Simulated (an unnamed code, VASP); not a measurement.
# Two plane-wave programs on Li5C

```
Li C
1.0
     2.64313   -0.00181   -0.01919
     0.00098    5.45440   -0.00354
    -0.07256   -0.02178   13.07530
Li C
10 2
Direct
  0.50442 0.15585 0.10459
  0.00391 0.66207 0.10299
  0.00365 0.93786 0.31165
  0.50297 0.43654 0.30199
  0.50486 0.14989 0.49995
  0.00553 0.63834 0.50002
  0.99899 0.93861 0.68837
  0.49884 0.43649 0.69799
  0.49107 0.15873 0.89684
  0.99073 0.66486 0.89562
  0.49744 0.85366 0.99984
  0.99758 0.96710 0.00017
```

Change from the starting cell: cell x2, atoms moved at random (sigma 0.15 Å) and cell strained at random (1.5 %), then relaxed without symmetry.

Alike in both runs: functional PBE; k mesh 8 × 4 × 2; occupations gaussian, width 0.2 eV; no spin polarisation.

The unnamed code relaxed the structure, and its values are those at the end. VASP's run is a single point on that final structure, the one shown.

|  | VASP | unnamed code |
| --- | --- | --- |
| version | VASP 6.6.1 | unnamed code |
| potentials or method | VASP PAW PBE potentials, release 64 (Li_sv, C) | scalar-relativistic, plane waves, PAW |
| plane-wave cutoff (eV) | 520 | 420 |
| valence electrons in the cell | 38 | 38 |

The unnamed code gave:

| Quantity | Value |
| --- | --- |
| gap on the k mesh at the Fermi level (eV) | none |
| rms of the force components (eV/Å) | 0.002 |

Problem. Estimate VASP's values.

Solution. gap on the k mesh at the Fermi level (eV): none; rms of the force components (eV/Å): 0.007.

A gap of «none» marks a metal or a gap that the smearing closes.

Noted on VASP's run: the cutoff is under 1.25 times that of the potentials, so the pressure is a little rough.

How long it took:

|  | unnamed code | VASP |
| --- | --- | --- |
| wall time | 157 s | not given |
| run on | 1 thread | 1 core |
| processor | Intel Xeon Platinum 8488C (Sapphire Rapids) | Intel Xeon Platinum 8488C (Sapphire Rapids) |
| launch command | `dft run input.yaml --threads 1 --pin off --max-ram 2048MiB --backend cpu --events-out ev --progress --plain --runs-dir out` | `mpirun -np 1 vasp_std > vasp.out` |

Each run was timed once on a shared host, so it is rough. The unnamed code's time covers its whole relaxation, of 12 steps. The unnamed code was a development build. These times show the scale of the cost.
